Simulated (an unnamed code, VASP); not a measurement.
One calculation of P, two programs

```xyz
4
Lattice="3.1530 0.0000 0.0000 0.0000 33.4798 0.0000 0.0000 0.0000 4.2594" Properties=species:S:1:pos:R:3 pbc="T T T"
P     0.0000   32.4649    2.4816
P     0.0000    1.0149    1.7778
P     1.5765    1.0149    0.3519
P     1.5765   32.4649    3.9075
```

Change from the starting cell: strain -0.040 along x and y, -0.040 along z, atoms carried along.

Alike in both runs: task single point; functional PBEsol; k mesh 8 × 1 × 6; occupations gaussian, width 0.05 eV; no spin polarisation.

```csv
,VASP,unnamed code
version,VASP 6.6.1,unnamed code
potentials or method,"VASP PAW PBE potentials, release 64 (P)","scalar-relativistic, plane waves, PAW"
plane-wave cutoff (eV),520,420
valence electrons in the cell,20,20
```

|  | VASP | unnamed code | unnamed code less VASP |
| --- | --- | --- | --- |
| gap on the k mesh at the Fermi level (eV) | 0.53 | 0.51 | -0.020 |
| least direct gap on the mesh (eV) | 0.62 | 0.61 | -0.008 |
| rms of the force components (eV/Å) | 0.724 | 0.739 | +0.0159 |

VASP's potentials were made for PBE, not for PBEsol. Atom by atom the forces differ by 0.016 eV/Å (rms over components).

Cost of the runs:

- unnamed code: 3.7 s of wall time on 2 threads of an AMD EPYC 7R43 (Zen 3), started by `dft run input.yaml --threads 2 --pin off --max-ram 5120MiB --backend cpu --events-out ev --progress --plain --runs-dir out`.

Each run was timed once on a shared host, so it is rough. A time includes anything else that the run computed. The unnamed code was a development build.
